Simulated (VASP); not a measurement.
Wanted: the native input for a VASP 6.6.1 run.

```
Task                   : single point
Functional             : r2SCAN
Potentials or basis    : VASP PAW PBE potentials, release 64 (Sr_sv, Re)
Cutoff                 : 660 eV
k mesh                 : 10 × 10 × 10
Occupations            : gaussian, width 0.05 eV
Spin                   : no spin polarisation
Dipole correction      : no
Further INCAR settings : ALGO = Normal; EDIFF = 1e-06; NBANDS = 16
```

The system is SrRe.

```
Sr Re
1.0
     3.57525    0.00000    0.00000
     0.00000    3.57525    0.00000
     0.00000    0.00000    3.57525
Sr Re
1 1
Direct
  0.00000 0.00000 0.00000
  0.50000 0.50000 0.50000
```

The input as run:

POSCAR

```
SrRe
1.0
    3.5752506787      0.0000000000      0.0000000000
    0.0000000000      3.5752506787      0.0000000000
    0.0000000000      0.0000000000      3.5752506787
Sr Re
1 1
Direct
    0.0000000000      0.0000000000      0.0000000000
    0.5000000000      0.5000000000      0.5000000000
```

INCAR.step1

```
PREC = Accurate
ENCUT = 660
ISMEAR = 0
SIGMA = 0.05
LREAL = False
LASPH = True
NELM = 120
NBANDS = 16
GGA = PE
ALGO = Normal
EDIFF = 1E-5
LWAVE = True
LCHARG = False
GGA_COMPAT = False
```

INCAR.step2

```
PREC = Accurate
ENCUT = 660
EDIFF = 1E-6
ISMEAR = 0
SIGMA = 0.05
LREAL = False
LASPH = True
NELM = 120
ALGO = Normal
ISIF = 2
LWAVE = False
LCHARG = False
METAGGA = R2SCAN
LMIXTAU = True
NBANDS = 16
ISTART = 1
GGA_COMPAT = False
```

KPOINTS

```
regular mesh
0
Gamma
  10 10 10
```

Potentials or basis: VASP PAW PBE potentials, release 64 (Sr_sv, Re).

The run is started by

```sh
$ cat potpaw_PBE.64/Sr_sv/POTCAR potpaw_PBE.64/Re/POTCAR > POTCAR
$ cp INCAR.step1 INCAR
$ mpirun -np 1 vasp_std > vasp.out
$ cp INCAR.step2 INCAR
$ mpirun -np 1 vasp_std > vasp.out
```

It gave:

```json
{
 "Pressure": "3.2 GPa",
 "Band gap on the k mesh": "zero (an odd number of electrons rules out a gap without spin polarisation)"
}
```

Caveat: the cell stands under pressure; the PAW data sets were made with another functional, which shifts forces and pressure a little; spin-orbit coupling is left out, which moves the levels of the heavy elements.

Wall time 3.3 min on 1 thread of Intel(R) Xeon(R) Processor (Emerald Rapids), on a shared host, peak memory 0.22 GiB.
